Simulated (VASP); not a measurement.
# SrO (rock salt type) in VASP: settings compared, part 2 of 2

VASP 6.6.1. The steps go on from the part before.

### Step 3. Single point, HSE06

Input file POSCAR:

```
SrO
1.0
    0.0000000000      2.6086379372      2.6086379372
    2.6086379372      0.0000000000      2.6086379372
    2.6086379372      2.6086379372      0.0000000000
Sr O
1 1
Direct
    0.0000000000      0.0000000000      0.0000000000
    0.5000000000      0.5000000000      0.5000000000
```

Input file INCAR.step1:

```
SYSTEM = SrO
PREC = Accurate ; ENCUT = 520
EDIFF = 1E-5 ; ISMEAR = -1
SIGMA = 0.05 ; LREAL = .FALSE.
LASPH = .TRUE. ; NELM = 100
ALGO = Normal ; ISIF = 2
LWAVE = .TRUE. ; NBANDS = 15
GGA = PE
```

Input file INCAR.step2:

```
SYSTEM = SrO
PREC = Accurate ; ENCUT = 520
EDIFF = 1E-6 ; ISMEAR = -1
SIGMA = 0.05 ; LREAL = .FALSE.
LASPH = .TRUE. ; NELM = 100
ALGO = Normal ; ISIF = 2
LWAVE = .FALSE. ; LCHARG = .TRUE.
GGA = PE ; LHFCALC = .TRUE.
HFSCREEN = 0.2079 ; PRECFOCK = Normal
LELF = .TRUE. ; LVHAR = .TRUE.
NBANDS = 15 ; ISTART = 1
```

Input file KPOINTS:

```
Automatic mesh
0
G
  4 4 4
  0 0 0
```

Potentials or basis: VASP PAW PBE potentials, release 64 (Sr_sv, O).

On the command line:

```sh
$ cat potpaw_PBE.64/Sr_sv/POTCAR potpaw_PBE.64/O/POTCAR > POTCAR
$ cp INCAR.step1 INCAR
$ mpirun -np 1 vasp_std > vasp.out
$ cp INCAR.step2 INCAR
$ mpirun -np 1 vasp_std > vasp.out
```

OUTCAR:

```text
SYSTEM = SrO
   PREC = Accurate
   ENCUT = 520
   EDIFF = 1E-6
   ISMEAR = -1
   LREAL = .FALSE.
   LASPH = .TRUE.
   NELM = 100
   ISIF = 2
   GGA = PE
   LHFCALC = .TRUE.
   HFSCREEN = 0.2079
   PRECFOCK = Normal
   ISTART = 1

 ion  position               nearest neighbor table
   1  0.000  0.000  0.000-   2 2.61   2 2.61   2 2.61   2 2.61   2 2.61   2 2.61
   2  0.500  0.500  0.500-   1 2.61   1 2.61   1 2.61   1 2.61   1 2.61   1 2.61

  LATTYP: Found a face centered cubic cell.
 ALAT       =     5.2172758744

  Lattice vectors:

 A1 = (   0.0000000000,   2.6086379372,   2.6086379372)
 A2 = (   2.6086379372,   0.0000000000,   2.6086379372)
 A3 = (   2.6086379372,   2.6086379372,   0.0000000000)

Analysis of symmetry for initial positions (statically):
=====================================================================
 Subroutine PRICEL returns:
 Original cell was already a primitive cell.

 Routine SETGRP: Setting up the symmetry group for a
 face centered cubic supercell.

 Subroutine GETGRP returns: Found 48 space group operations
[... 167 lines left out ...]
      4     -14.4804      2.00000
      5     -14.4804      2.00000
      6       0.4133      2.00000
      7       0.4133      2.00000
      8       0.4133      2.00000
      9       5.5503      0.00000
     10       8.1675      0.00000
     11       8.1675      0.00000
     12       8.1675      0.00000
     13      10.3223      0.00000
     14      10.3223      0.00000
[... 113 lines left out ...]
      2     -16.5839      2.00000
      3     -15.0981      2.00000
      4     -15.0981      2.00000
      5     -14.0471      2.00000
      6      -0.7204      2.00000
      7      -0.0910      2.00000
      8      -0.0910      2.00000
      9       7.9072      0.00000
     10       7.9072      0.00000
     11      10.4948      0.00000
     12      13.1211      0.00000
     13      13.3518      0.00000
     14      14.5125      0.00000
     15      16.4777      0.00000

------------------------ aborting loop because EDIFF is reached ----------------------------------------

  FORCE on cell =-STRESS in cart. coord.  units (eV):
  Direction    XX          YY          ZZ          XY          YZ          ZX
  --------------------------------------------------------------------------------------
  -------------------------------------------------------------------------------------
  Total       -0.5940343     -0.5940343     -0.5940343     -0.0000000     -0.0000000      0.0000000
  in kB      -26.8071522    -26.8071522    -26.8071522     -0.0000000     -0.0000000      0.0000000
  external PRESSURE =     -26.8071522 kB  Pullay stress =       0.0000000 kB

 VOLUME and BASIS-vectors are now :
 -----------------------------------------------------------------------------
  energy-cutoff  :      520.00
  volume of cell :       35.50
      direct lattice vectors                 reciprocal lattice vectors
     0.000000000  2.608637937  2.608637937    -0.191670907  0.191670907  0.191670907
     2.608637937  0.000000000  2.608637937     0.191670907 -0.191670907  0.191670907
     2.608637937  2.608637937  0.000000000     0.191670907  0.191670907 -0.191670907

 POSITION                                       TOTAL-FORCE (eV/Angst)
 -----------------------------------------------------------------------------------
      0.00000      0.00000      0.00000        -0.000000      0.000000      0.000000
      2.60864      2.60864      2.60864         0.000000      0.000000     -0.000000
 -----------------------------------------------------------------------------------
    total drift:                                0.000001      0.000001      0.000001

  FREE ENERGIE OF THE ION-ELECTRON SYSTEM (eV)
  ---------------------------------------------------
  free  energy   TOTEN  =       -14.1732338663 eV

  energy  without entropy=      -14.1732338663  energy(sigma->0) =      -14.17323387
```

OUTCAR.step1:

```text
SYSTEM = SrO
   PREC = Accurate
   ENCUT = 520
   EDIFF = 1E-5
   ISMEAR = -1
   LREAL = .FALSE.
[... 346 lines left out ...]
      0.00000      0.00000      0.00000         0.000000     -0.000000      0.000000
      2.60864      2.60864      2.60864         0.000000      0.000000      0.000000
 -----------------------------------------------------------------------------------
    total drift:                                0.000000      0.000000      0.000000

  FREE ENERGIE OF THE ION-ELECTRON SYSTEM (eV)
  ---------------------------------------------------
  free  energy   TOTEN  =       -12.0515520379 eV

  energy  without entropy=      -12.0515520379  energy(sigma->0) =      -12.05155204
```

OSZICAR.step1:

```text
N       E                     dE             d eps       ncg     rms          rms(c)
DAV:   1     0.653673326567E+02    0.65367E+02   -0.84732E+03   240   0.104E+03
DAV:   2    -0.112129816612E+02   -0.76580E+02   -0.72467E+02   317   0.218E+02
DAV:   3    -0.141891955443E+02   -0.29762E+01   -0.29624E+01   318   0.388E+01
DAV:   4    -0.142514832657E+02   -0.62288E-01   -0.62282E-01   292   0.552E+00
DAV:   5    -0.142532997619E+02   -0.18165E-02   -0.18165E-02   311   0.789E-01    0.152E+01
DAV:   6    -0.122128137530E+02    0.20405E+01   -0.69035E+00   240   0.191E+01    0.179E+01
DAV:   7    -0.120608410401E+02    0.15197E+00   -0.33929E-01   261   0.494E+00    0.104E+01
DAV:   8    -0.120498469625E+02    0.10994E-01   -0.12136E-01   282   0.350E+00    0.353E-01
DAV:   9    -0.120508861795E+02   -0.10392E-02   -0.62396E-03   285   0.495E-01    0.233E-01
DAV:  10    -0.120513544263E+02   -0.46825E-03   -0.43869E-04   254   0.198E-01    0.101E-01
DAV:  11    -0.120515340452E+02   -0.17962E-03   -0.18778E-04   240   0.994E-02    0.293E-02
DAV:  12    -0.120515523617E+02   -0.18317E-04   -0.27685E-05   253   0.378E-02    0.301E-02
DAV:  13    -0.120515520379E+02    0.32374E-06   -0.17254E-06   162   0.121E-02
   1 F= -.12051552E+02 E0= -.12051552E+02  d E =-.187824E-10
```

It took 2.5 min on 1 thread of Intel Xeon 6975P-C (Granite Rapids), shared host; peak memory 0.27 GiB.

Results:

```
Free energy            : -14.1732 eV
Pressure               : -2.7 GPa
Band gap on the k mesh : 4.75 eV (least direct gap 4.88 eV)
```

Levels at points of the mesh, in eV from the valence-band top:
| k point | band 4 | band 5 | band 6 | band 7 | band 8 | band 9 | band 10 | band 11 | band 12 | band 13 |
| --- | --- | --- | --- | --- | --- | --- | --- | --- | --- | --- |
| (0.00, 0.00, 0.00) | -14.89 | -14.89 | 0.00 | 0.00 | 0.00 | 5.14 | 7.75 | 7.75 | 7.75 | 9.91 |
| (0.50, 0.00, 0.00) | -14.96 | -13.92 | -2.18 | -1.11 | -1.11 | 8.03 | 9.61 | 10.43 | 10.43 | 13.53 |
| (0.50, 0.50, 0.00) | -15.23 | -15.23 | -0.56 | -0.13 | -0.13 | 4.75 | 9.21 | 11.73 | 11.74 | 12.69 |

Caveat: the k points lie up to 0.52 Å⁻¹ apart; the PAW data sets were made with another functional, which shifts forces and pressure a little. A k mesh can miss the band edges.

### Step 4. Single point, HSE06

This run uses another cell than the first one, of 18.28 Å³/atom.

Input file POSCAR:

```
SrO
1.0
    0.0000000000      2.6342144499      2.6342144499
    2.6342144499      0.0000000000      2.6342144499
    2.6342144499      2.6342144499      0.0000000000
Sr O
1 1
Direct
    0.0000000000      0.0000000000      0.0000000000
    0.5000000000      0.5000000000      0.5000000000
```

Input file INCAR.step1:

```
PREC = Accurate
ENCUT = 520
EDIFF = 1E-5
ISMEAR = -1
SIGMA = 0.05
LREAL = F
LASPH = T
NELM = 60
ALGO = Normal
ISIF = 2
LWAVE = T
LCHARG = F
NBANDS = 15
GGA = PE
```

Input file INCAR.step2:

```
PREC = Accurate
ENCUT = 520
EDIFF = 1E-7
ISMEAR = -1
SIGMA = 0.05
LREAL = F
LASPH = T
NELM = 60
ALGO = Normal
ISIF = 2
LWAVE = F
LCHARG = F
GGA = PE
LHFCALC = T
HFSCREEN = 0.2079
PRECFOCK = Normal
NBANDS = 15
ISTART = 1
```

Input file KPOINTS:

```
Automatic mesh
0
Gamma
  4 4 4
```

On the command line:

```sh
$ cat potpaw_PBE.64/Sr_sv/POTCAR potpaw_PBE.64/O/POTCAR > POTCAR
$ cp INCAR.step1 INCAR
$ mpirun -np 1 vasp_std > vasp.out
$ cp INCAR.step2 INCAR
$ mpirun -np 1 vasp_std > vasp.out
```

Run time: 2.8 min. Hardware: 1 thread of Intel Xeon 6975P-C (Granite Rapids), shared host; peak memory 0.26 GiB.

The run converged. Its results:

```yaml
Free_energy: -14.1488 eV
Pressure: -4.9 GPa
Band_gap_on_the_k_mesh: 4.75 eV (least direct gap 4.89 eV)
```

Levels at points of the mesh, in eV from the valence-band top:
```csv
k point,band 5,band 6,band 7,band 8,band 9,band 10,band 11,band 12
"(0.00, 0.00, 0.00)",-15.04,0.00,0.00,0.00,4.92,7.67,7.67,7.67
"(0.50, 0.00, 0.00)",-14.08,-2.12,-1.06,-1.06,7.89,9.37,10.25,10.25
"(0.50, 0.50, 0.00)",-15.35,-0.60,-0.15,-0.15,4.75,8.98,11.47,11.53
```

Caveat: the k points lie up to 0.52 Å⁻¹ apart; the PAW data sets were made with another functional, which shifts forces and pressure a little. A k mesh can miss the band edges.

### Step 5. Single point, HSE06

This run uses another cell than the first one, of 18.28 Å³/atom.

POSCAR is that of step 4.

Input file INCAR.step1:

```
SYSTEM = SrO
PREC = Accurate
ENCUT = 520
EDIFF = 1E-5
ISMEAR = -1
SIGMA = 0.05
LREAL = .False.
LASPH = .True.
NELM = 60
ALGO = Normal
ISIF = 2
LWAVE = .True.
LCHARG = .False.
GGA = PE
NBANDS = 15
```

Input file INCAR.step2:

```
SYSTEM = SrO
PREC = Accurate
ENCUT = 520
EDIFF = 1E-6
ISMEAR = -1
SIGMA = 0.05
LREAL = .False.
LASPH = .True.
NELM = 60
ALGO = Normal
ISIF = 2
LWAVE = .False.
LCHARG = .False.
GGA = PE
LHFCALC = .True.
HFSCREEN = 0.2079
PRECFOCK = Normal
ISTART = 1
NBANDS = 15
```

Input file KPOINTS:

```
Automatic mesh
0
Gamma
  4 4 4
  0 0 0
```

On the command line:

```sh
$ cat potpaw_PBE.64/Sr_sv/POTCAR potpaw_PBE.64/O/POTCAR > POTCAR
$ cp INCAR.step1 INCAR
$ mpirun -np 1 vasp_std > vasp.out
$ cp INCAR.step2 INCAR
$ mpirun -np 1 vasp_std > vasp.out
```

Run time: 2.4 min. Hardware: 1 thread of Intel Xeon 6975P-C (Granite Rapids), shared host; peak memory 0.26 GiB.

Results (log left out):

| Property | Result |
| --- | --- |
| Free energy | -14.1488 eV |
| Pressure | -4.9 GPa |
| Band gap on the k mesh | 4.75 eV (least direct gap 4.89 eV) |

Levels at points of the mesh, in eV from the valence-band top:
```csv
k point,band 5,band 6,band 7,band 8,band 9,band 10,band 11,band 12
"(0.00, 0.00, 0.00)",-15.04,0.00,0.00,0.00,4.92,7.67,7.67,7.67
"(0.50, 0.00, 0.00)",-14.08,-2.12,-1.06,-1.06,7.89,9.37,10.25,10.25
"(0.50, 0.50, 0.00)",-15.35,-0.60,-0.15,-0.15,4.75,8.98,11.47,11.53
```

Caveat: the k points lie up to 0.52 Å⁻¹ apart; the PAW data sets were made with another functional, which shifts forces and pressure a little.

### Step 6. Single point, PBE0

This run uses another cell than the first one, of 17.58 Å³/atom.

Input file POSCAR:

```
SrO
1.0
    0.0000000000      2.6000000000      2.6000000000
    2.6000000000      0.0000000000      2.6000000000
    2.6000000000      2.6000000000      0.0000000000
Sr O
1 1
Direct
    0.0066617339      0.0066617339      0.0066617339
    0.5000000000      0.5000000000      0.5000000000
```

Input file INCAR.step1:

```
  ALGO = Normal
  EDIFF = 1E-5
  ENCUT = 520
  GGA = PE
  ISIF = 2
  ISMEAR = -1
  LASPH = True
  LCHARG = False
  LREAL = False
  LWAVE = True
  NBANDS = 15
  NELM = 80
  PREC = Accurate
  SIGMA = 0.05
```

Input file INCAR.step2:

```
  AEXX = 0.25
  ALGO = Normal
  EDIFF = 1E-6
  ENCUT = 520
  GGA = PE
  ISIF = 2
  ISMEAR = -1
  ISTART = 1
  LASPH = True
  LCHARG = False
  LHFCALC = True
  LREAL = False
  LWAVE = False
  NBANDS = 15
  NELM = 80
  PREC = Accurate
  PRECFOCK = Normal
  SIGMA = 0.05
```

Input file KPOINTS:

```
k-points
0
Gamma
  4 4 4
```

Potentials or basis: VASP PAW PBE potentials, release 64 (Sr_sv, O).

On the command line:

```sh
$ cat potpaw_PBE.64/Sr_sv/POTCAR potpaw_PBE.64/O/POTCAR > POTCAR
$ cp INCAR.step1 INCAR
$ mpirun -np 1 vasp_std > vasp.out
$ cp INCAR.step2 INCAR
$ mpirun -np 1 vasp_std > vasp.out
```

It took 6.4 min on 1 thread of Intel Xeon 6975P-C (Granite Rapids), shared host; peak memory 0.17 GiB.

It converged, with:

| Quantity | Value |
| --- | --- |
| Free energy | -14.7800 eV |
| Pressure | -1.9 GPa |
| Largest force | 0.116 eV/Å |
| Band gap on the k mesh | 5.54 eV (least direct gap 5.66 eV) |

Forces in eV/Å, atoms in the order of the input:
```
Sr  -0.067 -0.067 -0.067
O    0.067  0.067  0.067
```

Levels at points of the mesh, in eV from the valence-band top:
```
           k point  band 4  band 5  band 6  band 7  band 8  band 9  band 10  band 11  band 12  band 13
(0.00, 0.00, 0.00)  -14.84  -14.83    0.00    0.00    0.00    5.96     8.58     8.58     8.60    10.77
(0.50, 0.00, 0.00)  -14.91  -13.86   -2.22   -1.13   -1.13    8.87    10.43    11.30    11.33    14.44
(0.50, 0.50, 0.50)  -14.91  -13.87   -2.22   -1.14   -1.14    8.87    10.48    11.31    11.31    14.45
(0.50, 0.50, 0.00)  -15.19  -15.18   -0.54   -0.13   -0.12    5.54    10.07    12.60    12.63    13.60
```

Caveat: the k points lie up to 0.52 Å⁻¹ apart; the PAW data sets were made with another functional, which shifts forces and pressure a little.

### Step 7. The runs side by side

| level | cell | screening parameter | gap on the mesh (eV) | pressure (GPa) |
| --- | --- | --- | --- | --- |
| HSE06 | a = 3.689 Å, angles 60.0°, 2 atoms, atomic positions A | 0.2079 1/Å | 4.75 | -2.7 |
| HSE06 | a = 3.725 Å, angles 60.0°, 2 atoms, atomic positions A | 0.2079 1/Å | 4.75 | -4.9 |
| PBE0 | a = 3.677 Å, angles 60.0°, 2 atoms, atomic positions B | - | 5.54 | -1.9 |

Alike in all rows: task single point; potentials or basis VASP PAW PBE potentials, release 64 (Sr_sv, O); no spin polarisation; k mesh 4 × 4 × 4; cutoff (eV) 520; smearing fermi-dirac 0.05 eV.

Caveats: all runs use coarse meshes; the PAW data sets were made with another functional, which shifts forces and pressure a little.

Absolute energies hang on the potentials; compare differences alone.
